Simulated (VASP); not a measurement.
# Pb (Fd-3m) in VASP: single point with PBE

Aim: the single point of Pb with PBE.

Program: VASP 6.6.1. These are calculated values, not measurements. Logs are shortened: lines on timing, memory, paths and dates and some standing lists are left out, and cuts for length are marked.

## Step 1: The cell of the first run

Symmetry: Fd-3m, No. 227, cubic system. Conventional cell: a = 6.870 Å, b = 6.870 Å, c = 6.870 Å, α = 90.00°, β = 90.00°, γ = 90.00°. Within 3.9 Å of Pb (site symmetry -43m) lie 4 Pb at 2.97 Å.

This isn't the form of Pb at room conditions, which is fcc.

## Step 2: Single point, PBE (Sn replaced by Pb, lengths x 1.030, strained)

Input file INCAR:

```
PREC = Accurate
ENCUT = 500
EDIFF = 1E-6
ISMEAR = 0
SIGMA = 0.1
LREAL = False
LASPH = True
NELM = 120
ALGO = Normal
ISIF = 2
LWAVE = False
LCHARG = False
GGA = PE
NBANDS = 21
GGA_COMPAT = False
```

Input file KPOINTS:

```
Automatic mesh
0
Gamma
  4 4 4
```

Input file POSCAR:

```
Pb
1.0
    0.0000000000      3.4349506390      3.4349506390
    3.4349506390      0.0000000000      3.4349506390
    3.4349506390      3.4349506390      0.0000000000
Pb
2
Direct
    0.5000000000      0.5000000000      0.5000000000
    0.7500000000      0.7500000000      0.7500000000
```

Potentials or basis: VASP PAW PBE potentials, release 64 (Pb_d).

Run with:

```sh
> cat potpaw_PBE.64/Pb_d/POTCAR > POTCAR
> mpirun -np 1 vasp_std > vasp.out
```

OUTCAR:

```text
PREC = Accurate
   ENCUT = 500
   EDIFF = 1E-6
   ISMEAR = 0
   LREAL = False
   LASPH = True
   NELM = 120
   ISIF = 2
   GGA = PE

 ion  position               nearest neighbor table
   1  0.500  0.500  0.500-   2 2.97   2 2.97   2 2.97   2 2.97
   2  0.750  0.750  0.750-   1 2.97   1 2.97   1 2.97   1 2.97

  LATTYP: Found a face centered cubic cell.
 ALAT       =     6.8699012780

  Lattice vectors:

 A1 = (   0.0000000000,   3.4349506390,   3.4349506390)
 A2 = (   3.4349506390,   0.0000000000,   3.4349506390)
 A3 = (   3.4349506390,   3.4349506390,   0.0000000000)

Analysis of symmetry for initial positions (statically):
=====================================================================
 Subroutine PRICEL returns:
 Original cell was already a primitive cell.

 Routine SETGRP: Setting up the symmetry group for a
 face centered cubic supercell.

 Subroutine GETGRP returns: Found 48 space group operations
 (whereof 24 operations were pure point group operations)
 out of a pool of 48 trial point group operations.

The static configuration has the point symmetry T_d .
 The point group associated with its full space group is O_h .

Analysis of symmetry for dynamics (positions and initial velocities):
=====================================================================
 Subroutine PRICEL returns:
 Original cell was already a primitive cell.

 Routine SETGRP: Setting up the symmetry group for a
 face centered cubic supercell.

 Subroutine GETGRP returns: Found 48 space group operations
 (whereof 24 operations were pure point group operations)
 out of a pool of 48 trial point group operations.

The dynamic configuration has the point symmetry T_d .
 The point group associated with its full space group is O_h .

 Subroutine INISYM returns: Found 48 space group operations
 (whereof 24 operations are pure point group operations),
 and found     1 'primitive' translations

----------------------------------------------------------------------------------------

                                     Primitive cell

  volume of cell :      81.0572

  direct lattice vectors                    reciprocal lattice vectors
     0.000000000  3.434950639  3.434950639    -0.145562499  0.145562499  0.145562499
     3.434950639  0.000000000  3.434950639     0.145562499 -0.145562499  0.145562499
     3.434950639  3.434950639  0.000000000     0.145562499  0.145562499 -0.145562499

  length of vectors
     4.857753780  4.857753780  4.857753780     0.252121644  0.252121644  0.252121644

  position of ions in fractional coordinates (direct lattice)
     0.500000000  0.500000000  0.500000000
     0.750000000  0.750000000  0.750000000

  ion indices of the primitive-cell ions
   primitive index   ion index
                 1           1
                 2           2

----------------------------------------------------------------------------------------

 KPOINTS: Automatic mesh

Automatic generation of k-mesh.
 Grid dimensions read from file:
 generate k-points for:    4    4    4

 Generating k-lattice:

  Cartesian coordinates                     Fractional coordinates (reciprocal lattice)
    -0.036390625  0.036390625  0.036390625     0.250000000  0.000000000  0.000000000
     0.036390625 -0.036390625  0.036390625     0.000000000  0.250000000  0.000000000
     0.036390625  0.036390625 -0.036390625     0.000000000  0.000000000  0.250000000

  Length of vectors
     0.063030411  0.063030411  0.063030411

  Shift w.r.t. Gamma in fractional coordinates (k-lattice)
     0.000000000  0.000000000  0.000000000

 Subroutine IBZKPT returns following result:
 ===========================================

 Found      8 irreducible k-points:

 Following reciprocal coordinates:
            Coordinates               Weight
  0.000000  0.000000  0.000000      1.000000
  0.250000  0.000000  0.000000      8.000000
  0.500000  0.000000  0.000000      4.000000
  0.250000  0.250000  0.000000      6.000000
  0.500000  0.250000  0.000000     24.000000
 -0.250000  0.250000  0.000000     12.000000
  0.500000  0.500000  0.000000      3.000000
 -0.250000  0.500000  0.250000      6.000000
   k-points           NKPTS =      8   k-points in BZ     NKDIM =      8   number of bands    NBANDS=     21
   number of dos      NEDOS =    301   number of ions     NIONS =      2
   total plane-waves  NPLWV =  46656
   dimension x,y,z NGX =    36 NGY =   36 NGZ =   36
   dimension x,y,z NGXF=    72 NGYF=   72 NGZF=   72
   ions per type =               2
   NGX,Y,Z   is equivalent  to a cutoff of  12.32, 12.32, 12.32 a.u.
   NGXF,Y,Z  is equivalent  to a cutoff of  24.64, 24.64, 24.64 a.u.
 SYSTEM =  unknown system
   PREC   = accura    normal or accurate (medium, high low for compatibility)
   ISTART =      0    job   : 0-new  1-cont  2-samecut
   ICHARG =      2    charge: 1-file 2-atom 10-const
   ISPIN  =      1    spin polarized calculation?
   LNONCOLLINEAR =      F non collinear calculations
   LSORBIT =      F    spin-orbit coupling
   LASPH  =      T    aspherical Exc in radial PAW
   ENCUT  =  500.0 eV  36.75 Ry    6.06 a.u.   8.86  8.86  8.86*2*pi/ulx,y,z
   NELM   =    120;   NELMIN=  2; NELMDL= -5     # of ELM steps
   EDIFF  = 0.1E-05   stopping-criterion for ELM
   LREAL  =      F    real-space projection
   EDIFFG = 0.1E-04   stopping-criterion for IOM
   NSW    =      0    number of steps for IOM
   IBRION =     -1    ionic relax: 0-MD 1-quasi-New 2-CG
   NFREE  =      0    steps in history (QN), initial steepest desc. (CG)
   ISIF   =      2    stress and relaxation
   ISYM   =      2    0-nonsym 1-usesym 2-fastsym
   POTIM  = 0.5000    time-step for ionic-motion
   TEBEG  =    0.0;   TEEND  =   0.0 temperature during run
   PSTRESS=    0.0 pullay stress
   NELECT =      28.0000    total number of electrons
   NUPDOWN=      -1.0000    fix difference up-down
   EMIN   =  10.00;   EMAX   =-10.00  energy-range for DOS
   EFERMI =   0.00;   METHOD = LEGACY
   ISMEAR =     0;   SIGMA  =   0.10  broadening in eV -4-tet -1-fermi 0-gaus
   EFERMI_NEDOS =   21; number of points for ismear=-14 and -15
   IALGO  =     38    algorithm
   IMIX   =      4    mixing-type and parameters
     AMIX     =   0.40;   BMIX     =  1.00
     AMIX_MAG =   1.60;   BMIX_MAG =  1.00
  volume/ion in A,a.u.               =      40.53       273.50
  Fermi-wavevector in a.u.,A,eV,Ry     =   1.148675  2.170680 17.952252  1.319453
  Thomas-Fermi vector in A             =   2.285348
   LORBIT       =      0    0 simple, 1 ext, 2 COOP (PROOUT), +10 PAW based schemes
   GGA     = PE    functional components
   LHFCALC =     F    Hartree Fock is set to
   AEXX    =    0.0000 exact exchange contribution
   IVDW    =     0    specifies the selected vdW correction
   LEPSILON=     F    determine dielectric tensor
   LRPA    =     F    only Hartree local field effects (RPA)
 non-spin polarized calculation
 Gauss-broadening in eV      SIGMA  =   0.10
  energy-cutoff  :      500.00
  volume of cell :       81.06
 maximum number of plane-waves:      2085
   NGX = 17   NGY = 17   NGZ = 17

 number of electron      28.0000002 magnetization

 Free energy of the ion-electron system (eV)
  ---------------------------------------------------
  ext. energy  EPLUGINS =         0.00000000
  ---------------------------------------------------
  free energy    TOTEN  =        -6.41124230 eV

  energy without entropy =       -6.39579799  energy(sigma->0) =       -6.40352014

 E-fermi :   4.0487     XC(G=0):  -8.4405

 val. band max:        3.9316039337   @ k =   0.2500   0.0000   0.0000
 cond. band min:       4.0667149188   @ k =   0.2500   0.0000   0.0000
 fundamental gap:      0.1351109852
 Fermi energy:         4.0486969202

 k-point     1 :       0.0000    0.0000    0.0000
  band No.  band energies     occupation
      1     -12.8191      2.00000
      2     -12.8191      2.00000
      3     -12.8191      2.00000
      4     -12.7413      2.00000
      5     -12.7413      2.00000
      6     -12.3075      2.00000
      7     -12.3075      2.00000
      8     -12.3075      2.00000
      9     -12.2815      2.00000
     10     -12.2815      2.00000
     11      -6.7851      2.00000
     12       0.4731      2.00000
     13       4.7788      0.00000
     14       4.7788      0.00000
     15       4.7788      0.00000
     16       6.7892      0.00000
     17       6.7892      0.00000
     18       6.7892      0.00000
     19       8.4999      0.00000
     20      12.3700      0.00000
     21      12.3700      0.00000

 k-point     2 :       0.2500    0.0000    0.0000
  band No.  band energies     occupation
      1     -12.8546      2.00000
      2     -12.8546      2.00000
      3     -12.8066      2.00000
      4     -12.6847      2.00000
      5     -12.6847      2.00000
      6     -12.3629      2.00000
      7     -12.3629      2.00000
      8     -12.3390      2.00000
      9     -12.2370      2.00000
     10     -12.2370      2.00000
     11      -6.2701      2.00000
     12      -1.1020      2.00000
     13       3.9316      1.90227
     14       4.0667      0.79887
     15       4.0667      0.79887
     16       7.6333      0.00000
     17       7.6333      0.00000
     18       8.2388      0.00000
     19      10.2218      0.00000
     20      11.5083      0.00000
     21      11.5083      0.00000

 k-point     3 :       0.5000    0.0000    0.0000
  band No.  band energies     occupation
      1     -12.8680      2.00000
      2     -12.8680      2.00000
      3     -12.7932      2.00000
      4     -12.6567      2.00000
      5     -12.6567      2.00000
      6     -12.3824      2.00000
      7     -12.3824      2.00000
      8     -12.3714      2.00000
      9     -12.2222      2.00000
     10     -12.2222      2.00000
     11      -5.4291      2.00000
     12      -2.7295      2.00000
     13       3.4177      2.00000
     14       3.6248      2.00000
     15       3.6248      2.00000
     16       7.9117      0.00000
     17       7.9117      0.00000
     18       9.8272      0.00000
     19      11.6659      0.00000
     20      12.3365      0.00000
     21      12.8116      0.00000

 k-point     4 :       0.2500    0.2500    0.0000
  band No.  band energies     occupation
      1     -12.8559      2.00000
      2     -12.8559      2.00000
      3     -12.8325      2.00000
      4     -12.6731      2.00000
      5     -12.6068      2.00000
      6     -12.4956      2.00000
      7     -12.3480      2.00000
      8     -12.2600      2.00000
      9     -12.2475      2.00000
     10     -12.2475      2.00000
     11      -6.0767      2.00000
     12      -1.4205      2.00000
     13       3.2177      2.00000
     14       3.2177      2.00000
     15       5.4378      0.00000
     16       5.9119      0.00000
     17       9.1604      0.00000
     18       9.1604      0.00000
     19       9.9622      0.00000
     20      11.5939      0.00000
     21      13.3644      0.00000

 k-point     5 :       0.5000    0.2500    0.0000
  band No.  band energies     occupation
      1     -12.9090      2.00000
      2     -12.8802      2.00000
      3     -12.7504      2.00000
      4     -12.6028      2.00000
      5     -12.5689      2.00000
      6     -12.5339      2.00000
      7     -12.4261      2.00000
      8     -12.3698      2.00000
      9     -12.2052      2.00000
     10     -12.1744      2.00000
     11      -5.0996      2.00000
     12      -3.0059      2.00000
     13       1.9515      2.00000
     14       2.9076      2.00000
     15       5.4220      0.00000
     16       7.2558      0.00000
     17       8.9489      0.00000
     18       9.5523      0.00000
     19      12.0960      0.00000
     20      12.7005      0.00000
     21      13.2298      0.00000

 k-point     6 :      -0.2500    0.2500    0.0000
  band No.  band energies     occupation
      1     -12.8998      2.00000
      2     -12.8844      2.00000
      3     -12.7413      2.00000
      4     -12.6524      2.00000
      5     -12.5979      2.00000
      6     -12.4490      2.00000
      7     -12.4263      2.00000
      8     -12.3828      2.00000
      9     -12.1978      2.00000
     10     -12.1903      2.00000
     11      -5.5041      2.00000
     12      -2.4435      2.00000
     13       1.9198      2.00000
     14       3.5753      2.00000
     15       5.2981      0.00000
     16       8.2099      0.00000
     17       8.4145      0.00000
     18       8.5436      0.00000
     19      11.1517      0.00000
     20      11.6828      0.00000
     21      13.1057      0.00000

 k-point     7 :       0.5000    0.5000    0.0000
  band No.  band energies     occupation
      1     -12.8874      2.00000
      2     -12.8874      2.00000
      3     -12.7197      2.00000
      4     -12.7197      2.00000
      5     -12.5097      2.00000
      6     -12.5097      2.00000
      7     -12.4002      2.00000
      8     -12.4002      2.00000
      9     -12.1923      2.00000
     10     -12.1923      2.00000
     11      -4.1180      2.00000
     12      -4.1180      2.00000
     13       2.3952      2.00000
     14       2.3952      2.00000
     15       5.2390      0.00000
     16       5.2390      0.00000
     17      11.5753      0.00000
     18      11.5753      0.00000
     19      12.6013      0.00000
     20      12.6013      0.00000
     21      14.6575      0.00000

 k-point     8 :      -0.2500    0.5000    0.2500
  band No.  band energies     occupation
      1     -12.9134      2.00000
      2     -12.9134      2.00000
      3     -12.6386      2.00000
      4     -12.6386      2.00000
      5     -12.5252      2.00000
      6     -12.5252      2.00000
      7     -12.4662      2.00000
      8     -12.4662      2.00000
      9     -12.1663      2.00000
     10     -12.1663      2.00000
     11      -4.0960      2.00000
     12      -4.0960      2.00000
     13       1.9345      2.00000
     14       1.9345      2.00000
     15       7.1269      0.00000
     16       7.1269      0.00000
     17       8.6587      0.00000
     18       8.6587      0.00000
     19      13.0399      0.00000
     20      13.0399      0.00000
     21      14.1290      0.00000

------------------------ aborting loop because EDIFF is reached ----------------------------------------

  FORCE on cell =-STRESS in cart. coord.  units (eV):
  Direction    XX          YY          ZZ          XY          YZ          ZX
  --------------------------------------------------------------------------------------
  -------------------------------------------------------------------------------------
  Total        1.6673950      1.6673950      1.6673950      0.0000000      0.0000000     -0.0000000
  in kB       32.9577519     32.9577519     32.9577519      0.0000000      0.0000000     -0.0000000
  external PRESSURE =      32.9577519 kB  Pullay stress =       0.0000000 kB

 VOLUME and BASIS-vectors are now :
 -----------------------------------------------------------------------------
  energy-cutoff  :      500.00
  volume of cell :       81.06
      direct lattice vectors                 reciprocal lattice vectors
     0.000000000  3.434950639  3.434950639    -0.145562499  0.145562499  0.145562499
     3.434950639  0.000000000  3.434950639     0.145562499 -0.145562499  0.145562499
     3.434950639  3.434950639  0.000000000     0.145562499  0.145562499 -0.145562499

 POSITION                                       TOTAL-FORCE (eV/Angst)
 -----------------------------------------------------------------------------------
      3.43495      3.43495      3.43495         0.000000      0.000000     -0.000000
      5.15243      5.15243      5.15243        -0.000000     -0.000000      0.000000
 -----------------------------------------------------------------------------------
    total drift:                                0.000000      0.000000      0.000000

  FREE ENERGIE OF THE ION-ELECTRON SYSTEM (eV)
  ---------------------------------------------------
  free  energy   TOTEN  =        -6.4112422976 eV

  energy  without entropy=       -6.3957979898  energy(sigma->0) =       -6.40352014
```

It took 23 s on 1 thread of Intel Xeon 8259CL, shared host; peak memory 0.2 GiB.

Results:

```yaml
Free_energy: -6.4112 eV
Pressure: 3.3 GPa
Band_gap_on_the_k_mesh: zero (bands 14 and 15 overlap by 1.15 eV)
```

Levels at points of the mesh, in eV from the Fermi level:
```tsv
k point	band 12	band 13	band 14	band 15	band 16	band 17
(0.00, 0.00, 0.00)	-3.58	0.73	0.73	0.73	2.74	2.74
(0.50, 0.00, 0.00)	-6.78	-0.63	-0.42	-0.42	3.86	3.86
(0.50, 0.50, 0.00)	-8.17	-1.65	-1.65	1.19	1.19	7.53
```

Caveat: the k points lie up to 0.40 Å⁻¹ apart, too coarse for converged energies and pressures of a metal; the cell differs from its parent crystal (Sn replaced by Pb, lengths x 1.030, strained); spin-orbit coupling is left out, which moves the levels of the heavy elements.

The gap in the log of VASP goes by the Fermi energy; the results here count the filled bands.